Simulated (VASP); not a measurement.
# CuAg2Se2 (P1) in VASP: single point with PBE+U

Aim: the single point of CuAg2Se2 with PBE+U.

Program: VASP 6.6.1. These are calculated values, not measurements. Logs are shortened: lines on timing, memory, paths and dates and some standing lists are left out, and cuts for length are marked.

### 1 The cell of the first run

The typed cell holds 5 atoms: a = 4.119 Å, b = 4.056 Å, c = 6.372 Å, α = 90.03°, β = 89.91°, γ = 89.61°.

### 2 Single point, PBE+U, collinear spin

The input, INCAR:

```
SYSTEM = CuAg2Se2
PREC     = Accurate       ! precision mode
ENCUT    = 520            ! plane-wave cutoff, eV
EDIFF    = 1E-6           ! SCF threshold, eV
ISMEAR   = -1             ! smearing method
SIGMA    = 0.0106         ! smearing width, eV
LREAL    = .False.        ! projectors in reciprocal space
LASPH    = .True.         ! aspherical terms in the spheres
NELM     = 150            ! most SCF steps
ALGO     = Normal         ! electronic algorithm
ISIF     = 2              ! what is computed and relaxed
LWAVE    = .False.        ! write WAVECAR
LCHARG   = .False.        ! write CHGCAR
ISPIN    = 2              ! spin polarisation
MAGMOM   = -0.03 0 -0.01 -0.05 -0.07 ! initial moments
LORBIT   = 11             ! projections on sites
LMAXMIX  = 4              ! l up to which the mixer works
LDAU     = .True.         ! DFT+U
LDAUTYPE = 2            
LDAUL    = 2 -1 -1        ! shell
LDAUU    = 3.56 0 0       ! U, eV
LDAUJ    = 0 0 0        
LDAUPRINT= 1            
GGA      = PE             ! functional
ISYM     = 0            
NBANDS   = 34             ! bands
```

The input, KPOINTS:

```
Automatic mesh
0
Gamma
  5 5 3
  0 0.5 0.5
```

The input, POSCAR:

```
CuAg2Se2
1.0
    4.1185130000      0.0139030000      0.0032040000
    0.0137840000      4.0564470000     -0.0010220000
    0.0049250000     -0.0015840000      6.3720120000
Cu Ag Se
1 2 2
Direct
    0.7613950000      0.2744030000      0.8947340000
    0.2856530000      0.2483470000      0.4580840000
    0.7161230000      0.7399240000      0.5332120000
    0.2469260000      0.2569940000      0.8994590000
    0.7873590000      0.7361340000      0.1382470000
```

Potentials or basis: VASP PAW PBE potentials, release 64 (Cu, Ag, Se).

On the command line:

```sh
> cat potpaw_PBE.64/Cu/POTCAR potpaw_PBE.64/Ag/POTCAR potpaw_PBE.64/Se/POTCAR > POTCAR
> mpirun -np 1 vasp_std > vasp.out
```

OUTCAR:

```text
SYSTEM = CuAg2Se2
   PREC = Accurate
   ENCUT = 520
   EDIFF = 1E-6
   ISMEAR = -1
   LREAL = .False.
   LASPH = .True.
   NELM = 150
   ISIF = 2
   ISPIN = 2
   LORBIT = 11
   GGA = PE
   ISYM = 0

 ion  position               nearest neighbor table
   1  0.761  0.274  0.895-   4 2.00   4 2.12   5 2.43   5 2.68   3 2.98   3 3.17
   2  0.286  0.248  0.458-   3 2.72   3 2.75   4 2.82   3 3.10   3 3.17
   3  0.716  0.740  0.533-   5 2.53   2 2.72   2 2.75   1 2.98   2 3.10   1 3.17   2 3.17
   4  0.247  0.257  0.899-   1 2.00   1 2.12   2 2.82
   5  0.787  0.736  0.138-   1 2.43   3 2.53   1 2.68

IMPORTANT INFORMATION: All symmetrisations will be switched off!
NOSYMM: (Re-)initialisation of all symmetry stuff for point group C_1.

----------------------------------------------------------------------------------------

                                     Primitive cell

  volume of cell :     106.4529

  direct lattice vectors                    reciprocal lattice vectors
     4.118513000  0.013903000  0.003204000     0.242809012 -0.000825124 -0.000187875
     0.013784000  4.056447000 -0.001022000    -0.000832247  0.246523999  0.000061926
     0.004925000 -0.001584000  6.372012000    -0.000122224  0.000039955  0.156936406

  length of vectors
     4.118537713  4.056470548  6.372014100     0.242810487  0.246525411  0.156936459

  position of ions in fractional coordinates (direct lattice)
     0.761395000  0.274403000  0.894734000
     0.285653000  0.248347000  0.458084000
     0.716123000  0.739924000  0.533212000
     0.246926000  0.256994000  0.899459000
     0.787359000  0.736134000  0.138247000

  ion indices of the primitive-cell ions
   primitive index   ion index
                 1           1
                 2           2
                 3           3
                 4           4
                 5           5

----------------------------------------------------------------------------------------

 KPOINTS: Automatic mesh

Automatic generation of k-mesh.
 Grid dimensions read from file:
 generate k-points for:    5    5    3

 Generating k-lattice:

  Cartesian coordinates                     Fractional coordinates (reciprocal lattice)
     0.048561802 -0.000165025 -0.000037575     0.200000000 -0.000000000  0.000000000
    -0.000166449  0.049304800  0.000012385     0.000000000  0.200000000  0.000000000
    -0.000040741  0.000013318  0.052312135     0.000000000  0.000000000  0.333333333

  Length of vectors
     0.048562097  0.049305082  0.052312153

  Shift w.r.t. Gamma in fractional coordinates (k-lattice)
     0.000000000  0.500000000  0.500000000

 Subroutine IBZKPT returns following result:
 ===========================================

 Found     38 irreducible k-points:

 Following reciprocal coordinates:
            Coordinates               Weight
  0.000000  0.100000  0.166667      2.000000
  0.200000  0.100000  0.166667      2.000000
  0.400000  0.100000  0.166667      2.000000
 -0.400000  0.100000  0.166667      2.000000
 -0.200000  0.100000  0.166667      2.000000
 -0.000000  0.300000  0.166667      2.000000
[... 16 lines left out ...]
  0.400000 -0.100000  0.166667      2.000000
 -0.400000 -0.100000  0.166667      2.000000
 [... further k-points ...]
   k-points           NKPTS =     38   k-points in BZ     NKDIM =     38   number of bands    NBANDS=     34
   number of dos      NEDOS =    301   number of ions     NIONS =      5
   total plane-waves  NPLWV =  46080
   dimension x,y,z NGX =    32 NGY =   30 NGZ =   48
   dimension x,y,z NGXF=    64 NGYF=   60 NGZF=   96
   ions per type =               1   2   2
   NGX,Y,Z   is equivalent  to a cutoff of  12.92, 12.29, 12.52 a.u.
   NGXF,Y,Z  is equivalent  to a cutoff of  25.83, 24.59, 25.05 a.u.
 SYSTEM =  CuAg2Se2
   PREC   = accura    normal or accurate (medium, high low for compatibility)
[... 20 lines left out ...]
   NUPDOWN=      -1.0000    fix difference up-down
   EMIN   =  10.00;   EMAX   =-10.00  energy-range for DOS
   EFERMI =   0.00;   METHOD = LEGACY
   ISMEAR =    -1;   SIGMA  =   0.01  broadening in eV -4-tet -1-fermi 0-gaus
   EFERMI_NEDOS =   21; number of points for ismear=-14 and -15
   IALGO  =     38    algorithm
   IMIX   =      4    mixing-type and parameters
     AMIX     =   0.40;   BMIX     =  1.00
     AMIX_MAG =   1.60;   BMIX_MAG =  1.00
  volume/ion in A,a.u.               =      21.29       143.68
  Fermi-wavevector in a.u.,A,eV,Ry     =   1.228645  2.321803 20.538933  1.509569
  Thomas-Fermi vector in A             =   2.363563
   LORBIT       =     11    0 simple, 1 ext, 2 COOP (PROOUT), +10 PAW based schemes
 LDA+U is selected, type is set to LDAUTYPE =  2
   angular momentum for each species LDAUL =     2   -1   -1
   U (eV)           for each species LDAUU =   3.6  0.0  0.0
   J (eV)           for each species LDAUJ =   0.0  0.0  0.0
   GGA     = PE    functional components
   LHFCALC =     F    Hartree Fock is set to
   AEXX    =    0.0000 exact exchange contribution
   IVDW    =     0    specifies the selected vdW correction
   LEPSILON=     F    determine dielectric tensor
   LRPA    =     F    only Hartree local field effects (RPA)
 spin polarized calculation
  energy-cutoff  :      520.00
  volume of cell :      106.45
 maximum number of plane-waves:      2889
   NGX = 15   NGY = 15   NGZ = 23

atom =   1  type =  1  l = 2

 onsite density matrix

spin component  1

  0.9436  0.0016  0.0007 -0.0016  0.0004
  0.0016  0.9352 -0.0023 -0.0001  0.0058
  0.0007 -0.0023  0.9413  0.0006  0.0167
 -0.0016 -0.0001  0.0006  0.9457 -0.0006
  0.0004  0.0058  0.0167 -0.0006  0.9190

spin component  2

  0.9486  0.0008  0.0007 -0.0004  0.0002
  0.0008  0.9388 -0.0015  0.0000  0.0047
  0.0007 -0.0015  0.9425  0.0008  0.0152
 -0.0004  0.0000  0.0008  0.9463 -0.0011
  0.0002  0.0047  0.0152 -0.0011  0.9217

 occupancies and eigenvectors

  o =  0.9086  v = -0.0098  0.2275  0.4559 -0.0215 -0.8601  0.0000  0.0000  0.0000  0.0000  0.0000      0.0000  0.0000  0.0000  0.0000  0.0000  0.0000  0.0000  0.0000  0.0000  0.0000
  o =  0.9128  v =  0.0000  0.0000  0.0000  0.0000  0.0000 -0.0089  0.1837  0.4549 -0.0412 -0.8704      0.0000  0.0000  0.0000  0.0000  0.0000  0.0000  0.0000  0.0000  0.0000  0.0000
  o =  0.9363  v =  0.2049 -0.9519  0.1367  0.0087 -0.1819  0.0000  0.0000  0.0000  0.0000  0.0000      0.0000  0.0000  0.0000  0.0000  0.0000  0.0000  0.0000  0.0000  0.0000  0.0000
  o =  0.9396  v =  0.0000  0.0000  0.0000  0.0000  0.0000  0.0756 -0.9770  0.1512 -0.0302 -0.1265      0.0000  0.0000  0.0000  0.0000  0.0000  0.0000  0.0000  0.0000  0.0000  0.0000
  o =  0.9429  v =  0.8380  0.1754 -0.1175  0.5017 -0.0380  0.0000  0.0000  0.0000  0.0000  0.0000      0.0000  0.0000  0.0000  0.0000  0.0000  0.0000  0.0000  0.0000  0.0000  0.0000
  o =  0.9463  v =  0.0000  0.0000  0.0000  0.0000  0.0000  0.2016 -0.0122 -0.0485  0.9752 -0.0762      0.0000  0.0000  0.0000  0.0000  0.0000  0.0000  0.0000  0.0000  0.0000  0.0000
  o =  0.9466  v =  0.4886  0.0866 -0.0778 -0.8647 -0.0023  0.0000  0.0000  0.0000  0.0000  0.0000      0.0000  0.0000  0.0000  0.0000  0.0000  0.0000  0.0000  0.0000  0.0000  0.0000
  o =  0.9485  v =  0.0000  0.0000  0.0000  0.0000  0.0000  0.9154  0.0497 -0.3027 -0.2152 -0.1469      0.0000  0.0000  0.0000  0.0000  0.0000  0.0000  0.0000  0.0000  0.0000  0.0000
  o =  0.9504  v =  0.1301  0.0619  0.8681  0.0003  0.4750  0.0000  0.0000  0.0000  0.0000  0.0000      0.0000  0.0000  0.0000  0.0000  0.0000  0.0000  0.0000  0.0000  0.0000  0.0000
  o =  0.9508  v =  0.0000  0.0000  0.0000  0.0000  0.0000  0.3399  0.0955  0.8223  0.0067  0.4462      0.0000  0.0000  0.0000  0.0000  0.0000  0.0000  0.0000  0.0000  0.0000  0.0000

 number of electron      45.0000012 magnetization      -0.1090652

 Free energy of the ion-electron system (eV)
  ---------------------------------------------------
  ext. energy  EPLUGINS =         0.00000000
  ---------------------------------------------------
  free energy    TOTEN  =       -12.57939482 eV

  energy without entropy =      -12.57762257  energy(sigma->0) =      -12.57850870

 E-fermi :   4.5617     XC(G=0): -10.2111

 val. band max:        4.5608221563   @ k =   0.4000   0.1000   0.1667
 cond. band min:       4.5655454196   @ k =  -0.4000   0.1000   0.1667
 fundamental gap:      0.0047232633
 Fermi energy:         4.5617282866

 spin component 1

 k-point     1 :       0.0000    0.1000    0.1667
  band No.  band energies     occupation
      1      -9.8061      1.00000
      2      -7.7613      1.00000
      3      -0.7072      1.00000
      4      -0.5014      1.00000
      5      -0.4327      1.00000
      6      -0.3419      1.00000
[... 1769 lines left out ...]
     33      14.1047      0.00000
     34      15.0589      0.00000

 [... further k-points ...]

------------------------ aborting loop because EDIFF is reached ----------------------------------------

  FORCE on cell =-STRESS in cart. coord.  units (eV):
  Direction    XX          YY          ZZ          XY          YZ          ZX
  --------------------------------------------------------------------------------------
  -------------------------------------------------------------------------------------
  Total       14.9195571      0.5735423     -1.6564740      0.2358743      0.4471054      0.5289340
  in kB      224.5478762      8.6321402    -24.9308817      3.5500430      6.7291919      7.9607590
  external PRESSURE =      69.4163782 kB  Pullay stress =       0.0000000 kB

 VOLUME and BASIS-vectors are now :
 -----------------------------------------------------------------------------
  energy-cutoff  :      520.00
  volume of cell :      106.45
      direct lattice vectors                 reciprocal lattice vectors
     4.118513000  0.013903000  0.003204000     0.242809012 -0.000825124 -0.000187875
     0.013784000  4.056447000 -0.001022000    -0.000832247  0.246523999  0.000061926
     0.004925000 -0.001584000  6.372012000    -0.000122224  0.000039955  0.156936406

 POSITION                                       TOTAL-FORCE (eV/Angst)
 -----------------------------------------------------------------------------------
      3.14400      1.12227      5.70341        -2.322511      0.021598     -0.471213
      1.18214      1.01065      2.91958        -0.563819     -0.039721     -0.019207
      2.96219      3.01057      3.39917         0.515041      0.047637      0.496937
      1.02494      1.04449      5.73189         2.220784     -0.388965     -0.970988
      3.25358      2.99682      0.88268         0.150504      0.359451      0.964471
 -----------------------------------------------------------------------------------
    total drift:                               -0.000703      0.000350      0.001420

  FREE ENERGIE OF THE ION-ELECTRON SYSTEM (eV)
  ---------------------------------------------------
  free  energy   TOTEN  =       -12.5793948234 eV

  energy  without entropy=      -12.5776225727  energy(sigma->0) =      -12.57850870

 total charge

# of ion       s       p       d       tot
------------------------------------------
    1        0.474   0.506   9.359  10.338
    2        0.323   0.165   9.236   9.724
    3        0.383   0.210   9.198   9.791
    4        1.492   2.334   0.082   3.909
    5        1.502   2.199   0.035   3.736
--------------------------------------------------
tot          4.175   5.413  27.910  37.497

 magnetization (x)

# of ion       s       p       d       tot
------------------------------------------
    1        0.000  -0.001  -0.013  -0.013
    2        0.000  -0.000  -0.002  -0.001
    3        0.001  -0.000  -0.002  -0.002
    4       -0.001  -0.027  -0.000  -0.029
    5       -0.001  -0.031  -0.000  -0.033
--------------------------------------------------
tot         -0.001  -0.060  -0.017  -0.079
```

It took 3.1 min on 1 thread of AMD EPYC 7R43 (Zen 3), shared host; peak memory 0.36 GiB.

Results:

* Free energy: -12.5794 eV
* Pressure: 6.9 GPa
* Largest force: 2.455 eV/Å
* Net moment: -0.11 μB per cell
* Site moments: Cu -0.01; Ag -0.00; Se -0.03 μB
* Valence electrons inside the program's atomic spheres: Cu 10.34; Ag 9.72, 9.79; Se 3.91, 3.74

Forces on the atoms (eV/Å):
```
Cu  -2.323  0.022 -0.471
Ag  -0.564 -0.040 -0.019
Ag   0.515  0.048  0.497
Se   2.221 -0.389 -0.971
Se   0.151  0.359  0.964
```

Stress tensor (GPa, compression positive):
```
22.45  0.36  0.80
 0.36  0.86  0.67
 0.80  0.67 -2.49
```

Levels at points of the mesh, in eV from the Fermi level:
Spin up:
| k point | band 18 | band 19 | band 20 | band 21 | band 22 | band 23 | band 24 | band 25 | band 26 | band 27 |
| --- | --- | --- | --- | --- | --- | --- | --- | --- | --- | --- |
| (0.00, 0.50, 0.50) | -3.11 | -3.08 | -2.97 | -0.95 | -0.76 | -0.41 | 0.99 | 1.62 | 4.46 | 5.07 |
Spin down:
| k point | band 20 | band 21 | band 22 | band 23 | band 24 | band 25 | band 26 | band 27 |
| --- | --- | --- | --- | --- | --- | --- | --- | --- |
| (0.00, 0.50, 0.50) | -2.98 | -0.99 | -0.79 | -0.46 | 0.98 | 1.61 | 4.45 | 5.06 |

Eigenvalues of the final occupation matrices:
```csv
site,spin,trace,eigenvalues
site 1 d,1,4.68,0.91 0.94 0.94 0.95 0.95
site 1 d,2,4.70,0.91 0.94 0.95 0.95 0.95
```

Caveat: the stress differs along the axes, from -2 to 22 GPa; forces of over 1 eV/Å act on the atoms, so gaps and moduli don't describe the material at rest.
